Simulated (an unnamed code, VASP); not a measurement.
## NaSc in VASP and in the unnamed code

```xyz
8
Lattice="6.1099 0.0000 0.0000 0.0000 6.1099 0.0000 0.0000 0.0000 6.1099" Properties=species:S:1:pos:R:3 pbc="T T T"
Na    0.9507    0.9507    0.9507
Na    2.1042    5.1592    4.0057
Na    4.0057    2.1042    5.1592
Na    5.1592    4.0057    2.1042
Sc    5.1901    5.1901    5.1901
Sc    3.9748    0.9198    2.1351
Sc    2.1351    3.9748    0.9198
Sc    0.9198    2.1351    3.9748
```

Alike in both runs: functional PBE; k mesh 6 × 6 × 6; occupations gaussian, width 0.1 eV; no spin polarisation.

The unnamed code relaxed the structure, and its values are those at the end. VASP's run is a single point on that final structure, the one shown.

|  | VASP | unnamed code |
| --- | --- | --- |
| version | VASP 6.6.1 | unnamed code |
| potentials or method | VASP PAW PBE potentials, release 64 (Na_pv, Sc_sv) | scalar-relativistic, plane waves, PAW |
| plane-wave cutoff (eV) | 520 | 420 |
| valence electrons in the cell | 72 | 80 |

|  | VASP | unnamed code | unnamed code less VASP |
| --- | --- | --- | --- |
| gap on the k mesh at the Fermi level (eV) | none | none | - |
| pressure (GPa) | 0.0 | 0.0 | 0.00 |

A gap of «none» marks a metal or a gap that the smearing closes. VASP's potentials hold 72 valence electrons a cell and the unnamed code's 80, so a difference there can come from the potentials and not from the codes.

Cost of the runs:

|  | VASP | unnamed code |
| --- | --- | --- |
| wall time | not given | 117 s |
| run on | 1 core | 1 thread |
| processor | Intel Xeon 8259CL | Arm Neoverse V1 |
| launch command | `mpirun -np 1 vasp_std > vasp.out` | `dft run input.yaml --threads 1 --pin off --max-ram 2560MiB --backend cpu --events-out ev --progress --plain --runs-dir out` |

Each time is that of a single run on a shared host, so it is rough. The unnamed code's time covers its whole relaxation, of 4 steps. The unnamed code was a development build. These times show the scale of the cost.
